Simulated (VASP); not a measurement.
SnO, 8 atoms in the cell. The structure is orthorhombic, space group Cmc2_1 (No. 36). The conventional cell has a = 5.000 Å, b = 5.720 Å, c = 11.120 Å, α = 90.00°, β = 90.00°, γ = 90.00°. Within 2.8 Å of Sn (site symmetry m) lie 4 O at 2.15 to 2.53 Å. Sn (site symmetry m) has 2 O at 1.99 Å within 2.6 Å. O (site symmetry 1) has 1 O at 1.80 Å and 2 Sn at 1.99 to 2.15 Å within 2.4 Å. 

- Program: VASP 6.6.1
- Task: relaxation of the atoms
- Functional: PBE
- Potentials or basis: VASP PAW PBE potentials, release 64 (Sn_d, O)
- Cutoff: 520 eV
- k mesh: 5 × 5 × 2
- Occupations: fermi-dirac, width 0.02 eV
- Spin: no spin polarisation
- Dipole correction: no
- Further INCAR settings: ALGO = Normal; EDIFF = 1e-06; IBRION = 2; EDIFFG = -0.02; NSW = 80

Potentials or basis: VASP PAW PBE potentials, release 64 (Sn_d, O).

The run is started by

```bash
$ cat potpaw_PBE.64/Sn_d/POTCAR potpaw_PBE.64/O/POTCAR > POTCAR
$ mpirun -np 4 vasp_std > vasp.out
```

Hardware: 4 MPI ranks on Oxide Virtual Turin-like Processor, on a shared host.

**Question.** How long does it take, and how much memory?

**Answer.** Wall time 8.2 min on 4 MPI ranks on Oxide Virtual Turin-like Processor (shared host), peak memory 0.29 GiB a rank. Counts: scf iterations 134, k points 18, ion steps 16.
